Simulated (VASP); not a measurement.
The system is GaN.

```xyz
2
Lattice="-0.0557 2.2490 2.2490 2.2490 -0.0557 2.2490 2.1933 2.1933 0.0000" Properties=species:S:1:pos:R:3 pbc="T T T"
Ga    0.0000    0.0000   -0.0162
N     1.0966    1.0966    1.1407
```

This cell differs from its parent crystal: shear xy strain -5.0%.

Base run:

| Property | Result |
| --- | --- |
| Program | VASP 6.6.1 |
| Functional | PBE |
| Potentials or basis | VASP PAW PBE potentials, release 64 (Ga_d, N) |
| Cutoff | 520 eV |
| k mesh | 10 × 10 × 10 |
| Occupations | fermi-dirac, width 0.02 eV |
| Spin | no spin polarisation |

Its results: band gap on the k mesh 1.55 eV; pressure 6.4 GPa; largest force 0.032 eV/Å.

Task: The run is repeated on the same cell with these changes: functional from PBE to r2SCAN; occupations from fermi-dirac, width 0.02 eV to gaussian, width 0.01 eV. What comes out?

Result: Band gap on the k mesh 1.94 eV; pressure 1.1 GPa; largest force 0.014 eV/Å.

Caveats: the structure was generated, so it needn't be the stable form of GaN; the cell stands under pressure (at least some runs); the PAW data sets were made with another functional, which shifts forces and pressure a little (at least some runs).

Wall-clock times with 2 atoms in the input: PBE single point, 50 s; r2SCAN single point, 3.8 min. They ran on one MPI rank of AMD EPYC 7R13 (Zen 3). Launch command: `mpirun -np 1 vasp_std > vasp.out`. The times give a sense of scale, and aren't a controlled comparison. The hosts were shared with other jobs, which can slow a run.
